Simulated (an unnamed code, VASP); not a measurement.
## PbO: VASP beside the unnamed code

```
Pb O
1.0
     3.97440    0.00000    0.00000
     0.00000    3.97440    0.00000
     0.00000    0.00000    5.02200
Pb O
2 2
Direct
  0.00000 0.50000 0.23510
  0.50000 0.00000 0.76490
  0.00000 0.00000 0.00000
  0.50000 0.50000 0.00000
```

Alike in both runs: task electric field gradients; functional PBE; k mesh 7 × 7 × 6; occupations fermi-dirac, width 0.03 eV; no spin polarisation.

```csv
,VASP,unnamed code
version,VASP 6.6.1,unnamed code
potentials or method,"VASP PAW PBE potentials, release 64 (Pb_d, O)","PAW with the unnamed code's default frozen-core files, scalar-relativistic"
plane-wave cutoff (eV),520,420
valence electrons in the cell,40,40
```

```csv
,VASP,unnamed code,unnamed code less VASP
gap on the k mesh at the Fermi level (eV),1.51,1.50,-0.007
pressure (GPa),4.9,4.9,-0.08
"traceless stress, the component that is largest in VASP (GPa)",-0.67,-0.65,+0.017
rms of the force components (eV/Å),0.202,0.185,-0.0179
size of Vzz on the site where it differs most (V/Å²),233.9,226.8,-7.09
```

Atom by atom the forces differ by 0.018 eV/Å (rms over components). The functional is the same, so the differences come from potentials, cutoffs and numerics.

Spin-orbit coupling is off throughout.

How long it took:

- unnamed code: 42 s of wall time on 1 thread of an Arm Neoverse V1, started by `dft run input.yaml --threads 1 --pin off --max-ram 4096MiB --backend cpu --events-out ev --progress --plain --runs-dir out`.

Each run was timed once on a host shared with other jobs, which can slow it. A run may also have computed things that aren't shown. The unnamed code was a development build.
